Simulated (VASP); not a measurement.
# TiO2 (I4_1/amd) in VASP: relaxation of cell and atoms with r2SCAN

Aim: the relaxation of cell and atoms of TiO2 with r2SCAN.

Program: VASP 6.6.1. These are calculated values, not measurements. Logs are shortened: lines on timing, memory, paths and dates and some standing lists are left out, and cuts for length are marked.

**1. The cell of the first run**

The structure is tetragonal, space group I4_1/amd (No. 141). Conventional cell: a = 3.784 Å, b = 3.784 Å, c = 9.515 Å, α = 90.00°, β = 90.00°, γ = 90.00°. Within 2.6 Å of Ti (site symmetry -4m2) lie 6 O at 1.93 to 1.98 Å. O (site symmetry 2mm) has 3 Ti at 1.93 to 1.98 Å and 2 O at 2.47 Å within 2.6 Å.

**2. Relaxation of cell and atoms, r2SCAN**

The input, POSCAR:

```
TiO2
1.0
   -1.8921000000      1.8921000000      4.7573000000
    1.8921000000     -1.8921000000      4.7573000000
    1.8921000000      1.8921000000     -4.7573000000
Ti O
2 4
Direct
    0.0000000000      0.0000000000      0.0000000000
    0.7500000000      0.2500000000      0.5000000000
    0.2081000000      0.2081000000      0.0000000000
    0.9581000000      0.4581000000      0.5000000000
    0.5419000000      0.0419000000      0.5000000000
    0.7919000000      0.7919000000      0.0000000000
```

The input, INCAR.step1:

```
SYSTEM = TiO2
PREC     = Accurate       ! precision mode
ENCUT    = 600            ! plane-wave cutoff, eV
ISMEAR   = -1             ! smearing method
SIGMA    = 0.02           ! smearing width, eV
LREAL    = .False.        ! projectors in reciprocal space
LASPH    = .True.         ! aspherical terms in the spheres
NELM     = 80             ! most SCF steps
GGA      = PE             ! functional
ALGO     = Normal         ! electronic algorithm
EDIFF    = 1E-4           ! SCF threshold, eV
LWAVE    = .True.         ! write WAVECAR
LCHARG   = .False.        ! write CHGCAR
```

The input, INCAR.step2:

```
SYSTEM = TiO2
PREC     = Accurate       ! precision mode
ENCUT    = 600            ! plane-wave cutoff, eV
EDIFF    = 1E-7           ! SCF threshold, eV
ISMEAR   = -1             ! smearing method
SIGMA    = 0.02           ! smearing width, eV
LREAL    = .False.        ! projectors in reciprocal space
LASPH    = .True.         ! aspherical terms in the spheres
NELM     = 80             ! most SCF steps
ALGO     = Normal         ! electronic algorithm
ISIF     = 3              ! what is computed and relaxed
LWAVE    = .False.        ! write WAVECAR
LCHARG   = .False.        ! write CHGCAR
METAGGA  = R2SCAN         ! meta-GGA
LMIXTAU  = .True.       
IBRION   = 2              ! ionic algorithm
NSW      = 80             ! ionic steps
EDIFFG   = -0.01          ! ionic threshold
ISTART   = 1
```

The input, KPOINTS:

```
regular mesh
0
Gamma
  8 8 8
  0 0 0
```

Potentials or basis: VASP PAW PBE potentials, release 64 (Ti_sv, O).

Started as:

```bash
> cat potpaw_PBE.64/Ti_sv/POTCAR potpaw_PBE.64/O/POTCAR > POTCAR
> cp INCAR.step1 INCAR
> mpirun -np 1 vasp_std > vasp.out
> cp INCAR.step2 INCAR
> mpirun -np 1 vasp_std > vasp.out
```

OUTCAR:

```text
SYSTEM = TiO2
   PREC = Accurate
   ENCUT = 600
   EDIFF = 1E-7
   ISMEAR = -1
   LREAL = .False.
   LASPH = .True.
   NELM = 80
   ISIF = 3
   METAGGA = R2SCAN
   IBRION = 2
   NSW = 80
   EDIFFG = -0.01
   ISTART = 1

 ion  position               nearest neighbor table
   1  0.000  0.000  0.000-   5 1.93   4 1.93   5 1.93   4 1.93   3 1.98   6 1.98
   2  0.750  0.250  0.500-   6 1.93   3 1.93   6 1.93   3 1.93   4 1.98   5 1.98
   3  0.208  0.208  0.000-   2 1.93   2 1.93   1 1.98
   4  0.958  0.458  0.500-   1 1.93   1 1.93   2 1.98
   5  0.542  0.042  0.500-   1 1.93   1 1.93   2 1.98
   6  0.792  0.792  0.000-   2 1.93   2 1.93   1 1.98

  LATTYP: Found a body centered tetragonal cell.
 ALAT       =     3.7842000000
 C/A-ratio  =     2.5142962846

  Lattice vectors:

 A1 = (  -1.8921000000,   1.8921000000,   4.7573000000)
 A2 = (   1.8921000000,  -1.8921000000,   4.7573000000)
 A3 = (   1.8921000000,   1.8921000000,  -4.7573000000)

Analysis of symmetry for initial positions (statically):
=====================================================================
 Subroutine PRICEL returns:
 Original cell was already a primitive cell.

 Routine SETGRP: Setting up the symmetry group for a
 body centered tetragonal supercell.

 Subroutine GETGRP returns: Found 16 space group operations
 (whereof  8 operations were pure point group operations)
 out of a pool of 16 trial point group operations.

The static configuration has the point symmetry D_2d.
 The point group associated with its full space group is D_4h.

Analysis of symmetry for dynamics (positions and initial velocities):
=====================================================================
 Subroutine PRICEL returns:
 Original cell was already a primitive cell.

 Routine SETGRP: Setting up the symmetry group for a
 body centered tetragonal supercell.

 Subroutine GETGRP returns: Found 16 space group operations
 (whereof  8 operations were pure point group operations)
 out of a pool of 16 trial point group operations.

The dynamic configuration has the point symmetry D_2d.
 The point group associated with its full space group is D_4h.

 Subroutine INISYM returns: Found 16 space group operations
 (whereof  8 operations are pure point group operations),
 and found     1 'primitive' translations

[... 105 lines left out ...]
   NSW    =     80    number of steps for IOM
   IBRION =      2    ionic relax: 0-MD 1-quasi-New 2-CG
   NFREE  =      1    steps in history (QN), initial steepest desc. (CG)
   ISIF   =      3    stress and relaxation
   ISYM   =      2    0-nonsym 1-usesym 2-fastsym
   POTIM  = 0.5000    time-step for ionic-motion
   TEBEG  =    0.0;   TEEND  =   0.0 temperature during run
   PSTRESS=    0.0 pullay stress
   NELECT =      48.0000    total number of electrons
   NUPDOWN=      -1.0000    fix difference up-down
   EMIN   =  10.00;   EMAX   =-10.00  energy-range for DOS
   EFERMI =   0.00;   METHOD = LEGACY
   ISMEAR =    -1;   SIGMA  =   0.02  broadening in eV -4-tet -1-fermi 0-gaus
   EFERMI_NEDOS =   21; number of points for ismear=-14 and -15
   IALGO  =     38    algorithm
   IMIX   =      4    mixing-type and parameters
     AMIX     =   0.40;   BMIX     =  1.00
     AMIX_MAG =   1.60;   BMIX_MAG =  1.00
  volume/ion in A,a.u.               =      11.35        76.62
  Fermi-wavevector in a.u.,A,eV,Ry     =   1.456752  2.752862 28.873289  2.122127
  Thomas-Fermi vector in A             =   2.573634
   LORBIT       =      0    0 simple, 1 ext, 2 COOP (PROOUT), +10 PAW based schemes
   METAGGA = R2SCAN    functional components
   LHFCALC =     F    Hartree Fock is set to
   AEXX    =    0.0000 exact exchange contribution
   IVDW    =     0    specifies the selected vdW correction
   LEPSILON=     F    determine dielectric tensor
   LRPA    =     F    only Hartree local field effects (RPA)
 conjugate gradient relaxation of ions
 non-spin polarized calculation
  energy-cutoff  :      600.00
  volume of cell :       68.13
 maximum number of plane-waves:      2299
 NGX is ok and might be reduce to    48

--------------------------------------- Ionic step        1  -------------------------------------------

 number of electron      47.9999997 magnetization

 Free energy of the ion-electron system (eV)
  ---------------------------------------------------
  ext. energy  EPLUGINS =         0.00000000
  ---------------------------------------------------
  free energy    TOTEN  =       -69.86708688 eV

  energy without entropy =      -69.86708688  energy(sigma->0) =      -69.86708688

------------------------ aborting loop because EDIFF is reached ----------------------------------------

  FORCE on cell =-STRESS in cart. coord.  units (eV):
  Direction    XX          YY          ZZ          XY          YZ          ZX
  --------------------------------------------------------------------------------------
  -------------------------------------------------------------------------------------
  Total        0.5519682      0.5519682      0.8679178      0.0000000      0.0000000      0.0000000
  in kB       12.9812326     12.9812326     20.4117610      0.0000000      0.0000000      0.0000000
  external PRESSURE =      15.4580754 kB  Pullay stress =       0.0000000 kB
[... 187 lines left out ...]
--------------------------------------- Ionic step        6  -------------------------------------------

 number of electron      47.9999998 magnetization

 Free energy of the ion-electron system (eV)
  ---------------------------------------------------
  ext. energy  EPLUGINS =         0.00000000
  ---------------------------------------------------
  free energy    TOTEN  =       -69.86982702 eV

  energy without entropy =      -69.86982702  energy(sigma->0) =      -69.86982702

 E-fermi :   3.3993     XC(G=0): -11.4248

 val. band max:        2.9421344355   @ k =  -0.3750   0.3750   0.0000
 cond. band min:       5.5068252350   @ k =   0.0000   0.0000   0.0000
 fundamental gap:      2.5646907995
 Fermi energy:         3.3993112721

 k-point     1 :       0.0000    0.0000    0.0000
  band No.  band energies     occupation
      1     -55.6314      2.00000
      2     -55.5728      2.00000
      3     -31.0428      2.00000
      4     -30.7980      2.00000
      5     -30.7980      2.00000
      6     -30.7289      2.00000
[... 733 lines left out ...]
     27       7.0279      0.00000
     28       7.0620      0.00000

 [... further k-points ...]

------------------------ aborting loop because EDIFF is reached ----------------------------------------

  FORCE on cell =-STRESS in cart. coord.  units (eV):
  Direction    XX          YY          ZZ          XY          YZ          ZX
  --------------------------------------------------------------------------------------
  -------------------------------------------------------------------------------------
  Total       -0.0543752     -0.0543752      0.0506225      0.0000000      0.0000000      0.0000000
  in kB       -1.2689085     -1.2689085      1.1813345      0.0000000      0.0000000      0.0000000
  external PRESSURE =      -0.4521608 kB  Pullay stress =       0.0000000 kB
[... 21 lines left out ...]
  FREE ENERGIE OF THE ION-ELECTRON SYSTEM (eV)
  ---------------------------------------------------
  free  energy   TOTEN  =       -69.8698270175 eV

  energy  without entropy=      -69.8698270175  energy(sigma->0) =      -69.86982702

 reached required accuracy - stopping structural energy minimisation
```

OUTCAR.step1:

```text
SYSTEM = TiO2
   PREC = Accurate
   ENCUT = 600
   ISMEAR = -1
   LREAL = .False.
   LASPH = .True.
   NELM = 80
[... 982 lines left out ...]
      0.00000      1.89210      4.35864         0.000000     -0.000000      0.123351
      0.00000      1.89210      0.39866         0.000000     -0.000000     -0.123351
      0.00000      0.00000      7.53461        -0.000000      0.000000     -0.123351
 -----------------------------------------------------------------------------------
    total drift:                                0.000000     -0.000000     -0.000000

  FREE ENERGIE OF THE ION-ELECTRON SYSTEM (eV)
  ---------------------------------------------------
  free  energy   TOTEN  =       -53.8347470352 eV

  energy  without entropy=      -53.8347470352  energy(sigma->0) =      -53.83474704
```

It took 1.7 h on 1 thread of Oxide Virtual Turin-like, shared host; peak memory 0.42 GiB.

What came out:

* Free energy: -69.8698 eV
* Relaxed volume: 11.44 Å³/atom
* Relaxed cell: a = 5.482 Å, b = 5.482 Å, c = 5.482 Å, α = 139.57°, β = 139.57°, γ = 58.51°
* Space group after relaxing (to 0.1 Å): I4_1/amd (No. 141)
* Energy gained by relaxing: 0.5 meV/atom
* Ionic steps: 6
* Pressure after relaxing: 0.0 GPa
* Band gap on the k mesh: 2.56 eV (least direct gap 2.88 eV)

Forces on the atoms (eV/Å):
```
Ti   0.000  0.000  0.000
Ti   0.000  0.000  0.000
O    0.000  0.000 -0.002
O    0.000  0.000 -0.002
O    0.000  0.000  0.002
O    0.000  0.000  0.002
```

Step by step:
| step | energy change (eV) | largest force (eV/Å) | pressure (GPa) | volume (Å³) |
| --- | --- | --- | --- | --- |
| 1 | 0.0000 | 0.0383 | 1.55 | 68.13 |
| 2 | 0.0025 | 0.1180 | -2.13 | 69.21 |
| 3 | -0.0023 | 0.0270 | 0.02 | 68.56 |
| 4 | -0.0023 | 0.0283 | 0.00 | 68.57 |
| 5 | -0.0024 | 0.0218 | -0.02 | 68.59 |
| 6 | -0.0027 | 0.0022 | -0.05 | 68.66 |

Final structure:
```xyz
6
Lattice="-1.8943 1.8943 4.7831 1.8943 -1.8943 4.7831 1.8943 1.8943 -4.7831" Properties=species:S:1:pos:R:3 pbc="T T T"
Ti    1.8943    1.8943   -4.7831
Ti    0.0000    1.8943    2.3916
O     0.0000    0.0000    1.9868
O     0.0000    1.8943    4.3784
O     0.0000    1.8943    0.4047
O     0.0000    0.0000    7.5794
```

Caveat: the PAW data sets were made with another functional, which shifts forces and pressure a little. A k mesh can miss the band edges.
